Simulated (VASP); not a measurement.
Write the native input for VASP 6.6.1 that does the following.

| Quantity | Value |
| --- | --- |
| Task | single point |
| Functional | LDA |
| Potentials or basis | VASP PAW LDA potentials, release 64 (Sr_sv, O) |
| Cutoff | 600 eV |
| k mesh | 8 × 8 × 8 |
| Occupations | gaussian, width 0.02 eV |
| Spin | no spin polarisation |
| Dipole correction | no |
| Further INCAR settings | ALGO = Normal; EDIFF = 1e-06; NBANDS = 15 |

The structure of SrO lies in POSCAR:

```
SrO
1.0
    0.0000000000      2.5321730532      2.5321730532
    2.5321730532      0.0000000000      2.5321730532
    2.5321730532      2.5321730532      0.0000000000
Sr O
1 1
Direct
    0.5000000000      0.5000000000      0.5000000000
    0.0000000000      0.0000000000      0.0000000000
```

The input as run:

INCAR

```
  PREC = Accurate
  ENCUT = 600
  EDIFF = 1E-6
  ISMEAR = 0
  SIGMA = 0.02
  LREAL = False
  LASPH = True
  NELM = 120
  ALGO = Normal
  ISIF = 2
  LWAVE = False
  LCHARG = False
  GGA = CA
  NBANDS = 15
  GGA_COMPAT = False
```

KPOINTS

```
Automatic mesh
0
Gamma
  8 8 8
```

Potentials or basis: VASP PAW LDA potentials, release 64 (Sr_sv, O).

Launch:

```sh
$ cat potpaw_LDA.64/Sr_sv/POTCAR potpaw_LDA.64/O/POTCAR > POTCAR
$ mpirun -np 1 vasp_std > vasp.out
```

It gave:

| Item | Value |
| --- | --- |
| Pressure | 0.7 GPa |
| Band gap on the k mesh | 3.06 eV (least direct gap 3.11 eV) |

It took 16 s on 1 thread of Intel Xeon 8481C, on a shared host, peak memory 0.16 GiB.
